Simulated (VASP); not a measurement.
**MgSe: single point with PBE+D3(BJ)**

The system is MgSe, a slab with vacuum.

```
Mg Se
1.0
     4.41400    0.00000    0.00000
    -2.20700    3.82264    0.00000
     0.00000    0.00000   28.00000
Mg Se
1 1
Direct
  0.33333 0.66667 0.50000
  0.66667 0.33333 0.50000
```

```json
{
 "Program": "VASP 6.6.1",
 "Task": "single point",
 "Functional": "PBE",
 "Dispersion": "D3(BJ)",
 "Potentials or basis": "VASP PAW PBE potentials, release 64 (Mg, Se)",
 "Cutoff": "520 eV",
 "k mesh": "6 × 6 × 1",
 "Occupations": "gaussian, width 0.02 eV",
 "Spin": "no spin polarisation"
}
```

| Item | Value |
| --- | --- |
| Band gap on the k mesh | 2.40 eV (least direct gap 2.96 eV) |
| Dispersion energy per atom | -0.112 eV |
| Ionisation potential of the upper face | 5.63 eV |

Levels at points of the mesh, in eV from the valence-band top:
| k point | band 2 | band 3 | band 4 | band 5 | band 6 | band 7 |
| --- | --- | --- | --- | --- | --- | --- |
| (0.00, 0.00, 0.00) | -0.76 | -0.56 | -0.56 | 2.40 | 5.19 | 5.24 |
| (0.50, 0.00, 0.00) | -2.76 | -1.02 | -0.09 | 3.93 | 4.59 | 6.86 |

It took 100 s on 1 thread of Intel Xeon 8481C, on a shared host, peak memory 0.58 GiB.
